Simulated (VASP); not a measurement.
**Ta2Al5: single point with PBE**

The system is Ta2Al5.

```xyz
7
Lattice="6.8663 0.0000 0.0102 0.0000 2.8471 0.0000 -3.3155 0.0000 6.0823" Properties=species:S:1:pos:R:3 pbc="T T T"
Ta    3.6807    1.4236    1.4643
Ta   -0.1299    1.4236    4.6282
Al    4.2744    0.0000    3.9614
Al   -0.7236    0.0000    2.1311
Al    1.4305    0.0000    0.3721
Al    2.1203    0.0000    5.7204
Al    1.7754    0.0000    3.0463
```

- Program: VASP 6.6.1
- Task: single point
- Functional: PBE
- Potentials or basis: VASP PAW PBE potentials, release 64 (Ta_pv, Al)
- Cutoff: 520 eV
- k mesh: 6 × 10 × 6
- Occupations: gaussian, width 0.1 eV
- Spin: no spin polarisation
- Dipole correction: no
- Further INCAR settings: ALGO = Fast; EDIFF = 1e-07; NBANDS = 28

```
Pressure               : 0.0 GPa
Largest force          : 0.009 eV/Å
Band gap on the k mesh : zero (an odd number of electrons rules out a gap without spin polarisation)
```

Forces on the atoms (eV/Å):
```
Ta   0.002  0.000 -0.009
Ta  -0.002  0.000  0.009
Al  -0.002  0.000  0.004
Al   0.002  0.000 -0.004
Al  -0.007  0.000 -0.005
Al   0.007  0.000  0.005
Al   0.000  0.000  0.000
```

Levels at points of the mesh, in eV from the Fermi level:
```
           k point  band 16  band 17  band 18  band 19  band 20  band 21
(0.00, 0.00, 0.00)    -1.54    -1.17    -0.51     0.45     2.25     2.48
(0.50, 0.00, 0.00)    -1.71    -1.55    -0.60     0.53     1.52     2.37
(0.00, 0.50, 0.00)    -1.94    -1.49    -1.41    -0.46    -0.13     1.04
(0.50, 0.50, 0.00)    -2.38    -0.97    -0.74    -0.15    -0.13     0.53
(0.00, 0.00, 0.50)    -1.99    -1.27    -0.92     0.34     1.49     2.38
(0.50, 0.00, 0.50)    -1.90    -1.86    -0.60     1.25     2.01     2.25
(0.00, 0.50, 0.50)    -2.21    -1.86    -1.27     0.75     0.97     1.06
(0.50, 0.50, 0.50)    -2.17    -1.44    -1.33    -0.42    -0.29     0.71
```

Wall time 12 min on 1 thread of Intel(R) Xeon(R) Platinum 8259CL CPU @ 2.50GHz (Skylake/Cascade Lake), with other jobs on the host, peak memory 0.47 GiB.

Caveat: spin-orbit coupling is left out, which moves the levels of the heavy elements.
